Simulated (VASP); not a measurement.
# Sm in VASP: further runs

Sm is run at these levels: PBE; tasks: single point.

Program: VASP 6.6.1. These are calculated values, not measurements. Logs are shortened: lines on timing, memory, paths and dates and some standing lists are left out, and cuts for length are marked.

**1. The cell of the first run**

The cell holds a slab with vacuum, 2 atoms: a = 3.621 Å, b = 3.621 Å, c = 26.250 Å, α = 90.00°, β = 90.00°, γ = 120.00°.

**2. Single point, PBE**

File INCAR:

```
SYSTEM = Sm
PREC = Accurate
ENCUT = 690
EDIFF = 1E-6
ISMEAR = 0
SIGMA = 0.1
LREAL = .FALSE.
LASPH = .TRUE.
NELM = 300
ALGO = All
ISIF = 2
LWAVE = .FALSE.
LCHARG = .FALSE.
GGA = PE
NBANDS = 23
GGA_COMPAT = .FALSE.
LMAXMIX = 6
ISEARCH = 1
KPAR = 4
```

File KPOINTS:

```
regular mesh
0
G
  9 9 2
  0 0 0
```

File POSCAR:

```
Sm
1.0
    3.6210008700      0.0000000000      0.0000000000
   -1.8105004400      3.1358787400      0.0000000000
    0.0000000000      0.0000000000     26.2500000000
Sm
2
Direct
    0.3333333300      0.6666666700      0.2500000000
    0.6666666700      0.3333333300      0.7500000000
```

Potentials or basis: VASP PAW PBE potentials, release 64 (Sm).

Command:

```bash
$ cat potpaw_PBE.64/Sm/POTCAR > POTCAR
$ mpirun -np 4 vasp_std > vasp.out
```

OUTCAR:

```text
SYSTEM = Sm
   PREC = Accurate
   ENCUT = 690
   EDIFF = 1E-6
   ISMEAR = 0
   LREAL = .FALSE.
   LASPH = .TRUE.
   NELM = 300
   ISIF = 2
   GGA = PE

 ion  position               nearest neighbor table
   1  0.333  0.667  0.250-
   2  0.667  0.333  0.750-

  LATTYP: Found a hexagonal cell.
 ALAT       =     3.6210008700
 C/A-ratio  =     7.2493768829

  Lattice vectors:

 A1 = (   3.6210008700,   0.0000000000,   0.0000000000)
 A2 = (  -1.8105004400,   3.1358787400,   0.0000000000)
 A3 = (   0.0000000000,   0.0000000000,  26.2500000000)

Analysis of symmetry for initial positions (statically):
=====================================================================
 Subroutine PRICEL returns:
 Original cell was already a primitive cell.

 Routine SETGRP: Setting up the symmetry group for a
 hexagonal supercell.

 Subroutine GETGRP returns: Found 24 space group operations
 (whereof 12 operations were pure point group operations)
 out of a pool of 24 trial point group operations.

The static configuration has the point symmetry D_3d.
 The point group associated with its full space group is D_6h.

Analysis of symmetry for dynamics (positions and initial velocities):
=====================================================================
 Subroutine PRICEL returns:
 Original cell was already a primitive cell.

 Routine SETGRP: Setting up the symmetry group for a
 hexagonal supercell.

 Subroutine GETGRP returns: Found 24 space group operations
 (whereof 12 operations were pure point group operations)
 out of a pool of 24 trial point group operations.

The dynamic configuration has the point symmetry D_3d.
 The point group associated with its full space group is D_6h.

 Subroutine INISYM returns: Found 24 space group operations
 (whereof 12 operations are pure point group operations),
 and found     1 'primitive' translations

----------------------------------------------------------------------------------------

                                     Primitive cell

  volume of cell :     298.0693

  direct lattice vectors                    reciprocal lattice vectors
     3.621000870  0.000000000  0.000000000     0.276166738  0.159444941  0.000000000
    -1.810500440  3.135878740  0.000000000     0.000000000  0.318889882  0.000000000
     0.000000000  0.000000000 26.250000000     0.000000000  0.000000000  0.038095238

  length of vectors
     3.621000870  3.621000872 26.250000000     0.318889882  0.318889882  0.038095238

  position of ions in fractional coordinates (direct lattice)
     0.333333330  0.666666670  0.250000000
[... 76 lines left out ...]
   NELM   =    300;   NELMIN=  2; NELMDL= -5     # of ELM steps
   EDIFF  = 0.1E-05   stopping-criterion for ELM
   LREAL  =      F    real-space projection
   EDIFFG = 0.1E-04   stopping-criterion for IOM
   NSW    =      0    number of steps for IOM
   IBRION =     -1    ionic relax: 0-MD 1-quasi-New 2-CG
   NFREE  =      0    steps in history (QN), initial steepest desc. (CG)
   ISIF   =      2    stress and relaxation
   ISYM   =      2    0-nonsym 1-usesym 2-fastsym
   POTIM  = 0.5000    time-step for ionic-motion
   TEBEG  =    0.0;   TEEND  =   0.0 temperature during run
   PSTRESS=    0.0 pullay stress
   NELECT =      32.0000    total number of electrons
   NUPDOWN=      -1.0000    fix difference up-down
   EMIN   =  10.00;   EMAX   =-10.00  energy-range for DOS
   EFERMI =   0.00;   METHOD = LEGACY
   ISMEAR =     0;   SIGMA  =   0.10  broadening in eV -4-tet -1-fermi 0-gaus
   EFERMI_NEDOS =   21; number of points for ismear=-14 and -15
   IALGO  =     58    algorithm
   IMIX   =      4    mixing-type and parameters
     AMIX     =   0.40;   BMIX     =  1.00
     AMIX_MAG =   1.60;   BMIX_MAG =  1.00
  volume/ion in A,a.u.               =     149.03      1005.74
  Fermi-wavevector in a.u.,A,eV,Ry     =   0.778071  1.470341  8.236887  0.605394
  Thomas-Fermi vector in A             =   1.880890
   LORBIT       =      0    0 simple, 1 ext, 2 COOP (PROOUT), +10 PAW based schemes
   GGA     = PE    functional components
   LHFCALC =     F    Hartree Fock is set to
   AEXX    =    0.0000 exact exchange contribution
   IVDW    =     0    specifies the selected vdW correction
   LEPSILON=     F    determine dielectric tensor
   LRPA    =     F    only Hartree local field effects (RPA)
 non-spin polarized calculation
 Gauss-broadening in eV      SIGMA  =   0.10
  energy-cutoff  :      690.00
  volume of cell :      298.07
 maximum number of plane-waves:     12328
 NGX is ok and might be reduce to    32

 number of electron      31.9999998 magnetization

 Free energy of the ion-electron system (eV)
  ---------------------------------------------------
  ext. energy  EPLUGINS =         0.00000000
  ---------------------------------------------------
  free energy    TOTEN  =        -6.30200149 eV

  energy without entropy =       -6.00133362  energy(sigma->0) =       -6.15166756

 E-fermi :  -1.1500     XC(G=0):  -3.5603

 val. band max:       -1.1559860765   @ k =   0.0000   0.0000   0.0000
 cond. band min:      -1.1448982474   @ k =   0.1111   0.0000   0.0000
 fundamental gap:      0.0110878291
 Fermi energy:        -1.1499543585

 k-point     1 :       0.0000    0.0000    0.0000
  band No.  band energies     occupation
      1     -41.0441      2.00000
      2     -41.0440      2.00000
      3     -20.9597      2.00000
      4     -20.9597      2.00000
      5     -20.3785      2.00000
      6     -20.3785      2.00000
[... 613 lines left out ...]
     22      -1.0584      0.19553
     23      -0.1580      0.00000

------------------------ aborting loop because EDIFF is reached ----------------------------------------

  FORCE on cell =-STRESS in cart. coord.  units (eV):
  Direction    XX          YY          ZZ          XY          YZ          ZX
  --------------------------------------------------------------------------------------
  -------------------------------------------------------------------------------------
  Total       -1.6259121     -1.6259121     -0.0200481      0.0000000      0.0000000      0.0000000
  in kB       -8.7395775     -8.7395775     -0.1077620      0.0000000      0.0000000      0.0000000
  external PRESSURE =      -5.8623057 kB  Pullay stress =       0.0000000 kB

 VOLUME and BASIS-vectors are now :
 -----------------------------------------------------------------------------
  energy-cutoff  :      690.00
  volume of cell :      298.07
      direct lattice vectors                 reciprocal lattice vectors
     3.621000870  0.000000000  0.000000000     0.276166738  0.159444941  0.000000000
    -1.810500440  3.135878740  0.000000000     0.000000000  0.318889882  0.000000000
     0.000000000  0.000000000 26.250000000     0.000000000  0.000000000  0.038095238

 POSITION                                       TOTAL-FORCE (eV/Angst)
 -----------------------------------------------------------------------------------
     -0.00000      2.09059      6.56250         0.000000     -0.000000      0.000000
      1.81050      1.04529     19.68750        -0.000000      0.000000      0.000000
 -----------------------------------------------------------------------------------
    total drift:                               -0.000014      0.000008     -0.000000

  FREE ENERGIE OF THE ION-ELECTRON SYSTEM (eV)
  ---------------------------------------------------
  free  energy   TOTEN  =        -6.3020014932 eV

  energy  without entropy=       -6.0013205304  energy(sigma->0) =       -6.15166101
```

OSZICAR:

```text
N       E                     dE             d eps       ncg     rms           ort
DAV:   1     0.377572852219E+03    0.37757E+03   -0.13611E+04   552   0.461E+03
DAV:   2     0.138581880410E+03   -0.23899E+03   -0.18159E+03   552   0.313E+02
DAV:   3     0.131101033685E+02   -0.12547E+03   -0.12437E+03   552   0.269E+02
[... 12 lines left out ...]
CGA: 288    -0.630199417782E+01   -0.22501E-05   -0.22593E-05   552   0.818E-05  -0.807E-07
CGA: 289    -0.630199488609E+01   -0.70828E-06   -0.76018E-06   552   0.998E-05   0.631E-06
CGA: 290    -0.630199658968E+01   -0.17036E-05   -0.16982E-05   552   0.564E-05  -0.533E-06
CGA: 291    -0.630199831919E+01   -0.17295E-05   -0.17002E-05   552   0.567E-05   0.197E-06
CGA: 292    -0.630200062123E+01   -0.23020E-05   -0.22358E-05   552   0.722E-05   0.337E-06
SDA: 293    -0.630200149315E+01   -0.87192E-06   -0.81608E-06   552   0.117E-04  -0.587E-06
   1 F= -.63020015E+01 E0= -.61516610E+01  d E =-.300681E+00
```

stdout:

```text
POSCAR found type information on POSCAR Sm
 POSCAR found :  1 types and       2 ions
 scaLAPACK will be used
 LDA part: xc-table for (Slater+PW92), standard interpolation
 POSCAR, INCAR and KPOINTS ok, starting setup
[... 97 lines left out ...]
 gam= 0.817 trial= 0.291  step=  0.5282 mean=  0.2909
 gam= 1.286 g(H,U,f)=  0.298E-01 0.787E-02 0.517E-02 ort(H,U,f) = 0.519E-02-0.256E-02-0.245E-02
 gam= 1.286 trial= 0.315  step=  0.3046 mean=  0.3147
 gam= 0.776 g(H,U,f)=  0.279E-01 0.386E-02 0.150E-02 ort(H,U,f) = 0.305E-03-0.201E-03 0.188E-03
 gam= 0.776 trial= 0.314  step=  0.2454 mean=  0.3137
 gam= 0.944 g(H,U,f)=  0.227E-01 0.671E-02 0.203E-02 ort(H,U,f) = 0.709E-02-0.528E-02-0.182E-02
 gam= 0.944 trial= 0.307  step=  0.3805 mean=  0.3068
 gam= 0.687 g(H,U,f)=  0.203E-01 0.756
```

Run time: 37 min. Hardware: 4 MPI ranks of Intel Xeon Platinum 8375C at 2.90GHz (Ice Lake), shared host; peak memory 0.9 GiB.

Results:

| Quantity | Value |
| --- | --- |
| Free energy | -6.3020 eV |
| Band gap on the k mesh | zero (bands 16 and 17 overlap by 0.07 eV) |

Caveat: there is no dipole correction, which matters where the two faces differ; spin-orbit coupling is left out, which moves the levels of the heavy elements; semilocal functionals describe open f shells poorly, which spoils levels, moments and volumes.

**3. Single point, PBE**

File INCAR:

```
PREC = Accurate
ENCUT = 690
EDIFF = 1E-6
ISMEAR = 0
SIGMA = 0.1
LREAL = F
LASPH = T
NELM = 300
ALGO = All
ISIF = 2
LWAVE = F
LCHARG = T
GGA = PE
LVHAR = T
NBANDS = 23
GGA_COMPAT = F
LMAXMIX = 6
ISEARCH = 1
KPAR = 4
```

File KPOINTS:

```
regular mesh
0
Gamma
  9 9 2
```

POSCAR is that of step 2.

Potentials or basis: VASP PAW PBE potentials, release 64 (Sm).

Command:

```bash
$ cat potpaw_PBE.64/Sm/POTCAR > POTCAR
$ mpirun -np 4 vasp_std > vasp.out
```

Wall time 43 min (4 MPI ranks of Intel Xeon Platinum 8259CL at 2.50GHz (Skylake/Cascade Lake), shared host); peak memory 0.91 GiB.

It converged, with:

```
Free energy            : -6.3020 eV
Band gap on the k mesh : zero (bands 16 and 17 overlap by 0.07 eV)
```

Levels at points of the mesh, in eV from the Fermi level:
```csv
k point,band 12,band 13,band 14,band 15,band 16,band 17,band 18,band 19,band 20,band 21
"(0.00, 0.00, 0.00)",-0.29,-0.26,-0.26,-0.01,-0.01,-0.01,-0.01,0.23,0.23,0.23
"(0.00, 0.00, 0.50)",-0.30,-0.26,-0.26,-0.01,-0.01,-0.01,-0.01,0.23,0.23,0.23
```

Caveat: there is no dipole correction, which matters where the two faces differ; spin-orbit coupling is left out, which moves the levels of the heavy elements; semilocal functionals describe open f shells poorly, which spoils levels, moments and volumes.
